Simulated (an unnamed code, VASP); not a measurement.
Ta in VASP and in the unnamed code

The input INCAR:

```
PREC = Accurate ; ENCUT = 520
EDIFF = 1E-6 ; ISMEAR = 0
SIGMA = 0.15 ; LREAL = F
LASPH = T ; NELM = 100
ALGO = Fast ; ISIF = 2
LWAVE = F ; LCHARG = F
GGA = PE ; NBANDS = 12
```

The input KPOINTS:

```
Automatic mesh
0
Gamma
  26 26 26
```

Contents of POSCAR:

```
Ta
1.0
   -1.7921464057      1.7921464057      1.7257706129
    1.7921464057     -1.7921464057      1.7257706129
    1.7921464057      1.7921464057     -1.7257706129
Ta
1
Direct
    0.0000000000      0.0000000000      0.0000000000
```

Input for the unnamed code:

```yaml
crystal:
  lattice:
    - [-1.7921464057, 1.7921464057, 1.7257706129]
    - [1.7921464057, -1.7921464057, 1.7257706129]
    - [1.7921464057, 1.7921464057, -1.7257706129]
  atoms:
    - { symbol: Ta, position: [0.0, 0.0, 0.0] }
basis:
  ecutwfc: 420
kpoints:
  mp_grid: { grid: [26, 26, 26] }
hamiltonian:
  xc: pbe
scf:
  occupations: { method: gaussian, width: 0.15 }
output:
  forces: true
  stress: true
  eigenvalues: true
```

Change from the starting cell: strain +0.080 along x and y, +0.040 along z, atoms carried along.

Alike in both runs: task single point; functional PBE; k mesh 26 × 26 × 26; occupations gaussian, width 0.15 eV; no spin polarisation.

|  | VASP | unnamed code |
| --- | --- | --- |
| version | VASP 6.6.1 | unnamed code |
| potentials or method | VASP PAW PBE potentials, release 64 (Ta_pv) | scalar-relativistic, plane waves, PAW |
| plane-wave cutoff (eV) | 520 | 420 |
| valence electrons in the cell | 11 | 13 |

|  | VASP | unnamed code | unnamed code less VASP |
| --- | --- | --- | --- |
| gap on the k mesh at the Fermi level (eV) | none | none | - |
| pressure (GPa) | -25.9 | -25.8 | +0.06 |
| traceless stress, the component that is largest in VASP (GPa) | 1.13 | 1.14 | +0.003 |

A gap of «none» marks a metal or a gap that the smearing closes. VASP's potentials hold 11 valence electrons a cell and the unnamed code's 13, so a difference there can come from the potentials and not from the codes.

Neither program's run includes spin-orbit coupling.

Time and hardware:

|  | VASP | unnamed code |
| --- | --- | --- |
| wall time | not given | 18 s |
| run on | 1 core | 2 threads |
| processor | Intel Xeon Platinum 8488C (Sapphire Rapids) | Intel Xeon at 2.5 GHz (Skylake/Cascade Lake) |
| launch command | `mpirun -np 1 vasp_std > vasp.out` | `dft run input.yaml --threads 2 --pin off --max-ram 5120MiB --backend cpu --events-out ev --progress --plain --runs-dir out` |

Each time is that of a single run on a shared host, so it is rough. A run may also have computed things that aren't shown. The unnamed code was a development build. These times show the scale of the cost.
